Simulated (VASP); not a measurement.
# BiAu (P4/mmm) in VASP: single point with PBE

Aim: the single point of BiAu with PBE.

Program: VASP 6.6.1. These are calculated values, not measurements. Logs are shortened: lines on timing, memory, paths and dates and some standing lists are left out, and cuts for length are marked.

## Step 1: The cell of the first run

Symmetry: P4/mmm, No. 123, tetragonal system. The conventional cell has a = 3.487 Å, b = 3.487 Å, c = 4.024 Å, α = 90.00°, β = 90.00°, γ = 90.00°. Within 4.2 Å of Bi (site symmetry 4/mmm) lie 8 Au at 3.18 Å and 6 Bi at 3.49 to 4.02 Å. Within 4.2 Å of Au (site symmetry 4/mmm) lie 8 Bi at 3.18 Å and 6 Au at 3.49 to 4.02 Å.

## Step 2: Single point, PBE

INCAR reads:

```
PREC = Accurate ; ENCUT = 500
EDIFF = 1E-6 ; ISMEAR = 0
SIGMA = 0.0312 ; LREAL = False
LASPH = True ; NELM = 120
ALGO = Normal ; ISIF = 2
LWAVE = False ; LCHARG = False
GGA = PE ; NBANDS = 34
GGA_COMPAT = False
```

KPOINTS reads:

```
regular mesh
0
Gamma
  7 7 8
```

POSCAR reads:

```
BiAu
1.0
    4.9309820000      0.0000000000      0.0000000000
    0.0000000000      4.9309820000      0.0000000000
    0.0000000000      0.0000000000      4.0241620000
Bi Au
2 2
Direct
    0.0000000000      0.5000000000      0.5000000000
    0.5000000000      0.0000000000      0.5000000000
    0.0000000000      0.0000000000      0.0000000000
    0.5000000000      0.5000000000      0.0000000000
```

Potentials or basis: VASP PAW PBE potentials, release 64 (Bi_d, Au).

Started as:

```
$ cat potpaw_PBE.64/Bi_d/POTCAR potpaw_PBE.64/Au/POTCAR > POTCAR
$ mpirun -np 1 vasp_std > vasp.out
```

OUTCAR:

```text
PREC = Accurate
   ENCUT = 500
   EDIFF = 1E-6
   ISMEAR = 0
   LREAL = False
   LASPH = True
   NELM = 120
   ISIF = 2
   GGA = PE

 ion  position               nearest neighbor table
   1  0.000  0.500  0.500-   3 3.18   4 3.18   3 3.18   4 3.18   3 3.18   3 3.18   4 3.18   4 3.18
                             2 3.49   2 3.49   2 3.49   2 3.49
   2  0.500  0.000  0.500-   3 3.18   4 3.18   3 3.18   4 3.18   4 3.18   4 3.18   3 3.18   3 3.18
                             1 3.49   1 3.49   1 3.49   1 3.49
   3  0.000  0.000  0.000-   1 3.18   2 3.18   1 3.18   2 3.18   1 3.18   1 3.18   2 3.18   2 3.18
                             4 3.49   4 3.49   4 3.49   4 3.49
   4  0.500  0.500  0.000-   1 3.18   2 3.18   1 3.18   2 3.18   2 3.18   2 3.18   1 3.18   1 3.18
                             3 3.49   3 3.49   3 3.49   3 3.49

  LATTYP: Found a simple tetragonal cell.
 ALAT       =     4.9309820000
 C/A-ratio  =     0.8160974832

  Lattice vectors:

 A1 = (   4.9309820000,   0.0000000000,   0.0000000000)
 A2 = (   0.0000000000,   4.9309820000,   0.0000000000)
 A3 = (   0.0000000000,   0.0000000000,   4.0241620000)

Analysis of symmetry for initial positions (statically):
=====================================================================
 Subroutine PRICEL returns following result:

  LATTYP: Found a simple tetragonal cell.
 ALAT       =     3.4867308101
 C/A-ratio  =     1.1541361290

  Lattice vectors:

 A1 = (   2.4654910000,  -2.4654910000,   0.0000000000)
 A2 = (   2.4654910000,   2.4654910000,   0.0000000000)
 A3 = (   0.0000000000,   0.0000000000,   4.0241620000)

   2 primitive cells build up your supercell.

 Routine SETGRP: Setting up the symmetry group for a
 simple tetragonal supercell.

 Subroutine GETGRP returns: Found 16 space group operations
 (whereof 16 operations were pure point group operations)
 out of a pool of 16 trial point group operations.

The static configuration has the point symmetry D_4h.

Analysis of symmetry for dynamics (positions and initial velocities):
=====================================================================
 Subroutine PRICEL returns following result:

  LATTYP: Found a simple tetragonal cell.
 ALAT       =     3.4867308101
 C/A-ratio  =     1.1541361290

  Lattice vectors:

 A1 = (   2.4654910000,  -2.4654910000,   0.0000000000)
 A2 = (   2.4654910000,   2.4654910000,   0.0000000000)
 A3 = (   0.0000000000,   0.0000000000,   4.0241620000)

   2 primitive cells build up your supercell.

 Routine SETGRP: Setting up the symmetry group for a
 simple tetragonal supercell.

 Subroutine GETGRP returns: Found 16 space group operations
 (whereof 16 operations were pure point group operations)
 out of a pool of 16 trial point group operations.

The dynamic configuration has the point symmetry D_4h.

 Subroutine INISYM returns: Found 16 space group operations
 (whereof 16 operations are pure point group operations),
 and found     2 'primitive' translations

----------------------------------------------------------------------------------------

                                     Primitive cell

  volume of cell :      48.9229

  direct lattice vectors                    reciprocal lattice vectors
     2.465491000 -2.465491000  0.000000000     0.202799361 -0.202799361  0.000000000
     2.465491000  2.465491000  0.000000000     0.202799361  0.202799361  0.000000000
     0.000000000  0.000000000  4.024162000     0.000000000  0.000000000  0.248498942

  length of vectors
     3.486730810  3.486730810  4.024162000     0.286801607  0.286801607  0.248498942

  position of ions in fractional coordinates (direct lattice)
     0.500000000  0.500000000  0.500000000
     0.000000000  0.000000000  0.000000000

  ion indices of the primitive-cell ions
   primitive index   ion index
                 1           1
                 2           3

----------------------------------------------------------------------------------------

 KPOINTS: regular mesh

Automatic generation of k-mesh.
 Grid dimensions read from file:
 generate k-points for:    7    7    8

 Generating k-lattice:

  Cartesian coordinates                     Fractional coordinates (reciprocal lattice)
     0.028971337  0.000000000  0.000000000     0.142857143  0.000000000  0.000000000
     0.000000000  0.028971337  0.000000000     0.000000000  0.142857143  0.000000000
     0.000000000  0.000000000  0.031062368     0.000000000  0.000000000  0.125000000

  Length of vectors
     0.028971337  0.028971337  0.031062368

  Shift w.r.t. Gamma in fractional coordinates (k-lattice)
     0.000000000  0.000000000  0.000000000

 Subroutine IBZKPT returns following result:
 ===========================================

 Found     50 irreducible k-points:

 Following reciprocal coordinates:
            Coordinates               Weight
  0.000000  0.000000  0.000000      1.000000
  0.142857  0.000000  0.000000      4.000000
  0.285714  0.000000  0.000000      4.000000
  0.428571  0.000000  0.000000      4.000000
  0.142857  0.142857  0.000000      4.000000
  0.285714  0.142857  0.000000      8.000000
[... 16 lines left out ...]
  0.285714  0.000000  0.250000      8.000000
  0.428571  0.000000  0.250000      8.000000
 [... further k-points ...]
   k-points           NKPTS =     50   k-points in BZ     NKDIM =     50   number of bands    NBANDS=     34
   number of dos      NEDOS =    301   number of ions     NIONS =      4
   total plane-waves  NPLWV =  38880
   dimension x,y,z NGX =    36 NGY =   36 NGZ =   30
   dimension x,y,z NGXF=    72 NGYF=   72 NGZF=   60
   ions per type =               2   2
   NGX,Y,Z   is equivalent  to a cutoff of  12.14, 12.14, 12.39 a.u.
   NGXF,Y,Z  is equivalent  to a cutoff of  24.27, 24.27, 24.79 a.u.
 SYSTEM =  unknown system
   PREC   = accura    normal or accurate (medium, high low for compatibility)
   ISTART =      0    job   : 0-new  1-cont  2-samecut
   ICHARG =      2    charge: 1-file 2-atom 10-const
   ISPIN  =      1    spin polarized calculation?
   LNONCOLLINEAR =      F non collinear calculations
   LSORBIT =      F    spin-orbit coupling
   LASPH  =      T    aspherical Exc in radial PAW
   ENCUT  =  500.0 eV  36.75 Ry    6.06 a.u.   8.99  8.99  7.34*2*pi/ulx,y,z
   NELM   =    120;   NELMIN=  2; NELMDL= -5     # of ELM steps
   EDIFF  = 0.1E-05   stopping-criterion for ELM
   LREAL  =      F    real-space projection
   EDIFFG = 0.1E-04   stopping-criterion for IOM
   NSW    =      0    number of steps for IOM
   IBRION =     -1    ionic relax: 0-MD 1-quasi-New 2-CG
   NFREE  =      0    steps in history (QN), initial steepest desc. (CG)
   ISIF   =      2    stress and relaxation
   ISYM   =      2    0-nonsym 1-usesym 2-fastsym
   POTIM  = 0.5000    time-step for ionic-motion
   TEBEG  =    0.0;   TEEND  =   0.0 temperature during run
   PSTRESS=    0.0 pullay stress
   NELECT =      52.0000    total number of electrons
   NUPDOWN=      -1.0000    fix difference up-down
   EMIN   =  10.00;   EMAX   =-10.00  energy-range for DOS
   EFERMI =   0.00;   METHOD = LEGACY
   ISMEAR =     0;   SIGMA  =   0.03  broadening in eV -4-tet -1-fermi 0-gaus
   EFERMI_NEDOS =   21; number of points for ismear=-14 and -15
   IALGO  =     38    algorithm
   IMIX   =      4    mixing-type and parameters
     AMIX     =   0.40;   BMIX     =  1.00
     AMIX_MAG =   1.60;   BMIX_MAG =  1.00
  volume/ion in A,a.u.               =      24.46       165.07
  Fermi-wavevector in a.u.,A,eV,Ry     =   1.326056  2.505882 23.924816  1.758424
  Thomas-Fermi vector in A             =   2.455471
   LORBIT       =      0    0 simple, 1 ext, 2 COOP (PROOUT), +10 PAW based schemes
   GGA     = PE    functional components
   LHFCALC =     F    Hartree Fock is set to
   AEXX    =    0.0000 exact exchange contribution
   IVDW    =     0    specifies the selected vdW correction
   LEPSILON=     F    determine dielectric tensor
   LRPA    =     F    only Hartree local field effects (RPA)
 non-spin polarized calculation
 Gauss-broadening in eV      SIGMA  =   0.03
  energy-cutoff  :      500.00
  volume of cell :       97.85
 maximum number of plane-waves:      2504
 NGX is ok and might be reduce to    36

 number of electron      51.9999984 magnetization

 Free energy of the ion-electron system (eV)
  ---------------------------------------------------
  ext. energy  EPLUGINS =         0.00000000
  ---------------------------------------------------
  free energy    TOTEN  =       -13.99295858 eV

  energy without entropy =      -13.99125709  energy(sigma->0) =      -13.99210783

 E-fermi :   8.3733     XC(G=0): -11.1087

 val. band max:        8.3732924033   @ k =   0.2857   0.2857   0.0000
 cond. band min:       8.3783547528   @ k =   0.1429   0.0000   0.1250
 fundamental gap:      0.0050623495
 Fermi energy:         8.3733378878

 k-point     1 :       0.0000    0.0000    0.0000
  band No.  band energies     occupation
      1     -14.9510      2.00000
      2     -14.8822      2.00000
      3     -14.8739      2.00000
      4     -14.8331      2.00000
      5     -14.8331      2.00000
      6     -14.7923      2.00000
[... 26 lines left out ...]
     33      15.4240      0.00000
     34      16.0152      0.00000

 k-point     2 :       0.1429    0.0000    0.0000
  band No.  band energies     occupation
      1     -14.9402      2.00000
      2     -14.8766      2.00000
      3     -14.8695      2.00000
      4     -14.8309      2.00000
      5     -14.8305      2.00000
      6     -14.7959      2.00000
[... 26 lines left out ...]
     33      15.6737      0.00000
     34      15.7919      0.00000

 k-point     3 :       0.2857    0.0000    0.0000
  band No.  band energies     occupation
      1     -14.9095      2.00000
      2     -14.8610      2.00000
      3     -14.8574      2.00000
      4     -14.8247      2.00000
      5     -14.8235      2.00000
      6     -14.8065      2.00000
[... 26 lines left out ...]
     33      15.5462      0.00000
     34      16.7948      0.00000
[... 704 lines left out ...]
 k-point    23 :       0.2857    0.0000    0.2500
  band No.  band energies     occupation
      1     -14.9087      2.00000
      2     -14.8594      2.00000
      3     -14.8404      2.00000
      4     -14.8292      2.00000
      5     -14.8286      2.00000
      6     -14.8013      2.00000
[... 26 lines left out ...]
     33      15.2733      0.00000
     34      15.7101      0.00000

 k-point    24 :       0.4286    0.0000    0.2500
  band No.  band energies     occupation
      1     -14.8641      2.00000
      2     -14.8389      2.00000
      3     -14.8235      2.00000
      4     -14.8207      2.00000
      5     -14.8196      2.00000
      6     -14.8165      2.00000
[... 26 lines left out ...]
     33      15.0209      0.00000
     34      15.7807      0.00000

 [... further k-points ...]

------------------------ aborting loop because EDIFF is reached ----------------------------------------

  FORCE on cell =-STRESS in cart. coord.  units (eV):
  Direction    XX          YY          ZZ          XY          YZ          ZX
  --------------------------------------------------------------------------------------
  -------------------------------------------------------------------------------------
  Total       -0.4853687     -0.4853687     -0.6166376      0.0000000      0.0000000      0.0000000
  in kB       -7.9476744     -7.9476744    -10.0971386      0.0000000      0.0000000      0.0000000
  external PRESSURE =      -8.6641625 kB  Pullay stress =       0.0000000 kB

 VOLUME and BASIS-vectors are now :
 -----------------------------------------------------------------------------
  energy-cutoff  :      500.00
  volume of cell :       97.85
      direct lattice vectors                 reciprocal lattice vectors
     4.930982000  0.000000000  0.000000000     0.202799361  0.000000000  0.000000000
     0.000000000  4.930982000  0.000000000     0.000000000  0.202799361  0.000000000
     0.000000000  0.000000000  4.024162000     0.000000000  0.000000000  0.248498942

 POSITION                                       TOTAL-FORCE (eV/Angst)
 -----------------------------------------------------------------------------------
      0.00000      2.46549      2.01208        -0.000000      0.000000     -0.000000
      2.46549      0.00000      2.01208         0.000000     -0.000000      0.000000
      0.00000      0.00000      0.00000        -0.000000     -0.000000      0.000000
      2.46549      2.46549      0.00000         0.000000      0.000000      0.000000
 -----------------------------------------------------------------------------------
    total drift:                                0.000000      0.000000      0.000000

  FREE ENERGIE OF THE ION-ELECTRON SYSTEM (eV)
  ---------------------------------------------------
  free  energy   TOTEN  =       -13.9929585821 eV

  energy  without entropy=      -13.9912570873  energy(sigma->0) =      -13.99210783
```

It took 2.4 min on 1 thread of Intel Xeon 8481C, shared host; peak memory 0.27 GiB.

Results:

```yaml
Free_energy: -13.9930 eV
Pressure: -0.9 GPa
Band_gap_on_the_k_mesh: zero (bands 26 and 27 overlap by 4.14 eV)
```

Caveat: spin-orbit coupling is left out, which moves the levels of the heavy elements.
